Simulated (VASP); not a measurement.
# Na3Ca3InP4 (P6_3mc) in VASP: electric field gradients with PBE

Aim: the electric field gradients of Na3Ca3InP4 with PBE.

Everything below comes from runs of VASP 6.6.1. Logs are shortened: lines on timing, memory, paths and dates and some standing lists are left out, and cuts for length are marked.

**1. The cell of the first run**

Symmetry: P6_3mc, No. 186, hexagonal system. Conventional cell: a = 9.358 Å, b = 9.358 Å, c = 7.148 Å, α = 90.00°, β = 90.00°, γ = 120.00°. Na (site symmetry m) has 4 P at 2.81 to 3.12 Å and 4 Ca at 3.33 to 3.65 Å and 1 In at 3.70 Å within 3.8 Å. Ca (site symmetry m) has 6 P at 2.94 to 3.57 Å and 2 In at 3.26 to 3.52 Å and 4 Na at 3.33 to 3.65 Å and 4 Ca at 3.68 to 3.92 Å within 4.0 Å. Within 3.8 Å of In (site symmetry 3m) lie 4 P at 2.54 to 2.57 Å and 6 Ca at 3.26 to 3.52 Å and 3 Na at 3.70 Å. Within 3.4 Å of P (site symmetry m) lie 1 In at 2.54 Å and 3 Na at 2.81 to 2.96 Å and 4 Ca at 3.00 to 3.31 Å. Within 3.4 Å of P (site symmetry 3m) lie 1 In at 2.57 Å and 3 Ca at 2.94 Å and 3 Na at 3.12 Å.

**2. Electric field gradients, PBE**

The input, INCAR:

```
PREC = Accurate
ENCUT = 520
EDIFF = 1E-8
ISMEAR = -1
SIGMA = 0.02
LREAL = Auto
LASPH = True
NELM = 60
ALGO = Normal
ISIF = 2
LWAVE = False
LCHARG = False
GGA = PE
LEFG = True
NBANDS = 101
```

The input, KPOINTS:

```
Automatic mesh
0
Gamma
  4 4 4
```

The input, POSCAR:

```
Na3Ca3InP4
1.0
    9.3580000000      0.0000000000      0.0000000000
   -4.6790000000      8.1042657286      0.0000000000
    0.0000000000      0.0000000000      7.1477000000
Na Ca In P
6 6 2 8
Direct
    0.1437000000      0.8563000000      0.0708000000
    0.2874000000      0.1437000000      0.5708000000
    0.1437000000      0.2874000000      0.0708000000
    0.8563000000      0.1437000000      0.5708000000
    0.7126000000      0.8563000000      0.0708000000
    0.8563000000      0.7126000000      0.5708000000
    0.5269800000      0.4730200000      0.2375000000
    0.0539600000      0.5269800000      0.7375000000
    0.5269800000      0.0539600000      0.2375000000
    0.4730200000      0.5269800000      0.7375000000
    0.9460400000      0.4730200000      0.2375000000
    0.4730200000      0.9460400000      0.7375000000
    0.3333333333      0.6666666667      0.3602200000
    0.6666666667      0.3333333333      0.8602200000
    0.1846800000      0.8153200000      0.4745000000
    0.3693600000      0.1846800000      0.9745000000
    0.1846800000      0.3693600000      0.4745000000
    0.8153200000      0.1846800000      0.9745000000
    0.6306400000      0.8153200000      0.4745000000
    0.8153200000      0.6306400000      0.9745000000
    0.3333333333      0.6666666667      0.0000000000
    0.6666666667      0.3333333333      0.5000000000
```

Potentials or basis: VASP PAW PBE potentials, release 64 (Na_pv, Ca_sv, In_d, P).

Command:

```bash
$ cat potpaw_PBE.64/Na_pv/POTCAR potpaw_PBE.64/Ca_sv/POTCAR potpaw_PBE.64/In_d/POTCAR potpaw_PBE.64/P/POTCAR > POTCAR
$ mpirun -np 1 vasp_std > vasp.out
```

OUTCAR:

```text
PREC = Accurate
   ENCUT = 520
   EDIFF = 1E-8
   ISMEAR = -1
   LREAL = Auto
   LASPH = True
   NELM = 60
   ISIF = 2
   GGA = PE

 ion  position               nearest neighbor table
   1  0.144  0.856  0.071-  16 2.81  20 2.81
   2  0.287  0.144  0.571-  15 2.81  17 2.81
   3  0.144  0.287  0.071-  16 2.81  18 2.81
   4  0.856  0.144  0.571-  19 2.81  17 2.81
   5  0.713  0.856  0.071-  18 2.81  20 2.81
   6  0.856  0.713  0.571-  19 2.81  15 2.81
   7  0.527  0.473  0.237-  22 2.94  16 3.00  20 3.00  13 3.26  14 3.52
   8  0.054  0.527  0.737-  21 2.94  15 3.00  17 3.00  14 3.26  13 3.52
   9  0.527  0.054  0.237-  22 2.94  18 3.00  16 3.00  13 3.26  14 3.52
  10  0.473  0.527  0.737-  21 2.94  19 3.00  17 3.00  14 3.26  13 3.52
  11  0.946  0.473  0.237-  22 2.94  18 3.00  20 3.00  13 3.26  14 3.52
  12  0.473  0.946  0.737-  21 2.94  19 3.00  15 3.00  14 3.26  13 3.52
  13  0.333  0.667  0.360-  15 2.54  17 2.54  19 2.54  21 2.57   9 3.26  11 3.26   7 3.26  12 3.52
                             8 3.52  10 3.52
  14  0.667  0.333  0.860-  18 2.54  20 2.54  16 2.54  22 2.57  12 3.26   8 3.26  10 3.26   9 3.52
                            11 3.52   7 3.52
  15  0.185  0.815  0.474-  13 2.54   2 2.81   6 2.81   8 3.00  12 3.00
  16  0.369  0.185  0.974-  14 2.54   1 2.81   3 2.81   7 3.00   9 3.00
  17  0.185  0.369  0.474-  13 2.54   2 2.81   4 2.81  10 3.00   8 3.00
  18  0.815  0.185  0.974-  14 2.54   5 2.81   3 2.81  11 3.00   9 3.00
  19  0.631  0.815  0.474-  13 2.54   4 2.81   6 2.81  10 3.00  12 3.00
  20  0.815  0.631  0.974-  14 2.54   5 2.81   1 2.81   7 3.00  11 3.00
  21  0.333  0.667  0.000-  13 2.57  12 2.94   8 2.94  10 2.94
  22  0.667  0.333  0.500-  14 2.57   9 2.94  11 2.94   7 2.94

  LATTYP: Found a hexagonal cell.
 ALAT       =     9.3580000000
 C/A-ratio  =     0.7638063689

  Lattice vectors:

 A1 = (   9.3580000000,   0.0000000000,   0.0000000000)
 A2 = (  -4.6790000000,   8.1042657286,   0.0000000000)
 A3 = (   0.0000000000,   0.0000000000,   7.1477000000)

Analysis of symmetry for initial positions (statically):
=====================================================================
 Subroutine PRICEL returns:
 Original cell was already a primitive cell.

 Routine SETGRP: Setting up the symmetry group for a
 hexagonal supercell.

 Subroutine GETGRP returns: Found 12 space group operations
[... 1391 lines left out ...]

  FORCE on cell =-STRESS in cart. coord.  units (eV):
  Direction    XX          YY          ZZ          XY          YZ          ZX
  --------------------------------------------------------------------------------------
  -------------------------------------------------------------------------------------
  Total        1.2465286      1.2465286      0.7622132     -0.0000000      0.0000000     -0.0000000
  in kB        3.6842559      3.6842559      2.2528072     -0.0000000      0.0000000     -0.0000000
  external PRESSURE =       3.2071063 kB  Pullay stress =       0.0000000 kB

 VOLUME and BASIS-vectors are now :
 -----------------------------------------------------------------------------
  energy-cutoff  :      520.00
  volume of cell :      542.08
      direct lattice vectors                 reciprocal lattice vectors
     9.358000000  0.000000000  0.000000000     0.106860440  0.061695904  0.000000000
    -4.679000000  8.104265729  0.000000000     0.000000000  0.123391808  0.000000000
     0.000000000  0.000000000  7.147700000     0.000000000  0.000000000  0.139905144

 POSITION                                       TOTAL-FORCE (eV/Angst)
 -----------------------------------------------------------------------------------
     -2.66188      6.93968      0.50606        -0.173513      0.100177     -0.015199
      2.01712      1.16458      4.07991        -0.173513     -0.100177     -0.015199
      0.00000      2.32917      0.50606        -0.000000     -0.200355     -0.015199
      7.34088      1.16458      4.07991         0.173513     -0.100177     -0.015199
      2.66188      6.93968      0.50606         0.173513      0.100177     -0.015199
      4.67900      5.77510      4.07991         0.000000      0.200355     -0.015199
[... 14 lines left out ...]
     -0.00000      5.40284      0.00000         0.000000      0.000000     -0.389057
      4.67900      2.70142      3.57385         0.000000      0.000000     -0.389057
 -----------------------------------------------------------------------------------
    total drift:                                0.000001      0.000000     -0.027939

  FREE ENERGIE OF THE ION-ELECTRON SYSTEM (eV)
  ---------------------------------------------------
  free  energy   TOTEN  =       -84.0333625699 eV

  energy  without entropy=      -84.0333625699  energy(sigma->0) =      -84.03336257

 Electric field gradients (V/A^2)
---------------------------------------------------------------------
 ion       V_xx      V_yy      V_zz      V_xy      V_xz      V_yz
---------------------------------------------------------------------
   1       4.513    -5.863     1.350    -8.985    -2.315     1.336
   2       4.512    -5.862     1.350     8.990    -2.315    -1.336
   3     -11.054     9.704     1.350     0.003    -0.000    -2.673
   4       4.513    -5.863     1.350    -8.985     2.315    -1.336
   5       4.512    -5.862     1.350     8.990     2.315     1.336
   6     -11.054     9.704     1.350     0.003     0.000     2.673
[... 14 lines left out ...]
  21     -13.266   -13.266    26.533    -0.000     0.000    -0.000
  22     -13.266   -13.266    26.533    -0.000    -0.000     0.000
---------------------------------------------------------------------

 Electric field gradients after diagonalization (V/A^2)
 (convention: |V_zz| > |V_xx| > |V_yy|)
----------------------------------------------------------------------
 ion       V_xx      V_yy      V_zz     asymmetry (V_yy - V_xx)/ V_zz
----------------------------------------------------------------------
   1      10.483     0.568   -11.050       0.897
   2      10.486     0.568   -11.054       0.897
   3      10.486     0.568   -11.054       0.897
   4      10.483     0.568   -11.050       0.897
   5      10.486     0.568   -11.054       0.897
   6      10.486     0.568   -11.054       0.897
[... 14 lines left out ...]
  21     -13.266   -13.266    26.533       0.000
  22     -13.266   -13.266    26.533       0.000
----------------------------------------------------------------------

           NMR quadrupolar parameters

 Cq : quadrupolar parameter    Cq=e*Q*V_zz/h
 eta: asymmetry parameters     (V_yy - V_xx)/ V_zz
 Q  : nuclear electric quadrupole moment in mb (millibarn)
----------------------------------------------------------------------
 ion       Cq(MHz)       eta       Q (mb)
----------------------------------------------------------------------
   1      -0.027       0.897       1.000
   2      -0.027       0.897       1.000
   3      -0.027       0.897       1.000
   4      -0.027       0.897       1.000
   5      -0.027       0.897       1.000
   6      -0.027       0.897       1.000
[... 14 lines left out ...]
  21       0.064       0.000       1.000
  22       0.064       0.000       1.000
----------------------------------------------------------------------
```

OSZICAR:

```text
N       E                     dE             d eps       ncg     rms          rms(c)
DAV:   1     0.189098556924E+04    0.18910E+04   -0.78383E+04  2456   0.172E+03
DAV:   2     0.159108521464E+03   -0.17319E+04   -0.16897E+04  2424   0.499E+02
DAV:   3    -0.688847183162E+02   -0.22799E+03   -0.22041E+03  3111   0.180E+02
[... 10 lines left out ...]
DAV:  14    -0.840333440952E+02   -0.24216E-04   -0.47172E-05  4120   0.151E-02    0.112E-02
DAV:  15    -0.840333621245E+02   -0.18029E-04   -0.32936E-05  2752   0.106E-02    0.666E-03
DAV:  16    -0.840333623037E+02   -0.17918E-06   -0.15934E-06  3400   0.331E-03    0.384E-03
DAV:  17    -0.840333624050E+02   -0.10132E-06   -0.60302E-07  2656   0.195E-03    0.113E-03
DAV:  18    -0.840333625742E+02   -0.16918E-06   -0.13409E-07  2560   0.974E-04    0.973E-04
DAV:  19    -0.840333625699E+02    0.42328E-08   -0.28919E-08  2376   0.505E-04
   1 F= -.84033363E+02 E0= -.84033363E+02  d E =-.689499E-13
```

stdout:

```text
POSCAR found type information on POSCAR NaCaInP
 POSCAR found :  4 types and      22 ions
 scaLAPACK will be used
 LDA part: xc-table for (Slater+PW92), standard interpolation
 POSCAR, INCAR and KPOINTS ok, starting setup
 FFT: planning ... GRIDC
 FFT: planning ... GRID_SOFT
 FFT: planning ... GRID
 WAVECAR not read
 entering main loop
ion   1
     0.0000330     0.1794915    -0.0254673    -0.0253095     0.0441107    -0.1036295
     0.0000455     0.1794915    -0.0254673    -0.0253095     0.0441107    -0.1036295
     0.0000627     0.1794915    -0.0254673    -0.0253095     0.0441107    -0.1036295
     0.0000863     0.1794915    -0.0254673    -0.0253095     0.0441106    -0.1036295

     0.0000330     7.8949128    -1.1638402    -1.1572386     2.0158304    -4.5581300
     0.0000455     7.8949088    -1.1638396    -1.1572380     2.0158294    -4.5581277
     0.0000627     7.8949021    -1.1638386    -1.1572371     2.0158277    -4.5581238
     0.0000863     7.8948909    -1.1638370    -1.1572354     2.0158248    -4.5581174
[... 120 lines left out ...]
     0.0000365    17.1783656    12.9687899    14.1694480   -22.4626030    -9.9179340
     0.0000503    17.1783413    12.9687715    14.1694277   -22.4625712    -9.9179200
     0.0000692    17.1783007    12.9687409    14.1693938   -22.4625182    -9.9178965
     0.0000953    17.1782336    12.9686903    14.1693379   -22.4624306    -9.9178578

ion  19
```

Run time: 25 min. Hardware: 1 thread of Intel Xeon (Emerald Rapids), shared host; peak memory 0.84 GiB.

Results:

```yaml
Free_energy: -84.0334 eV
Pressure: 0.3 GPa
Largest_force: 0.389 eV/Å
Band_gap_on_the_k_mesh: 1.11 eV
Largest_electric_field_gradient_by_atom: Na -11.1; Ca +8.4; In +43.8; P +43.9, +26.5 (each value once) V/Å²
```

Forces on the atoms (eV/Å):
```
Na  -0.174  0.100 -0.015
Na  -0.174 -0.100 -0.015
Na   0.000 -0.200 -0.015
Na   0.174 -0.100 -0.015
Na   0.174  0.100 -0.015
Na   0.000  0.200 -0.015
Ca   0.117 -0.067 -0.014
Ca   0.117  0.067 -0.014
Ca   0.000  0.135 -0.014
Ca  -0.117  0.067 -0.014
Ca  -0.117 -0.067 -0.014
Ca   0.000 -0.135 -0.014
In   0.000  0.000  0.236
In   0.000  0.000  0.236
P    0.088 -0.051  0.080
P    0.088  0.051  0.080
P    0.000  0.102  0.080
P   -0.088  0.051  0.080
P   -0.088 -0.051  0.080
P    0.000 -0.102  0.080
P    0.000  0.000 -0.389
P    0.000  0.000 -0.389
```

Electric field gradients, principal values (V/Å²):
```csv
atom,least,middle,greatest (by size)
1 Na,0.568,10.483,-11.050
2 Na,0.568,10.486,-11.054
3 Na,0.568,10.486,-11.054
4 Na,0.568,10.483,-11.050
5 Na,0.568,10.486,-11.054
6 Na,0.568,10.486,-11.054
7 Ca,-0.910,-7.462,8.372
8 Ca,-0.909,-7.462,8.372
9 Ca,-0.909,-7.462,8.372
10 Ca,-0.910,-7.462,8.372
11 Ca,-0.909,-7.462,8.372
12 Ca,-0.909,-7.462,8.372
13 In,-21.887,-21.889,43.776
14 In,-21.887,-21.889,43.776
15 P,-13.046,-30.859,43.905
16 P,-13.046,-30.859,43.905
17 P,-13.046,-30.859,43.905
18 P,-13.046,-30.859,43.905
19 P,-13.046,-30.859,43.905
20 P,-13.046,-30.859,43.905
21 P,-13.266,-13.266,26.533
22 P,-13.266,-13.266,26.533
```

Caveat: without QUAD_EFG the Cq values of the log hold for a quadrupole moment of 1 mb, not for the nuclei; spin-orbit coupling is left out, which moves the levels of the heavy elements. A k mesh can miss the band edges.
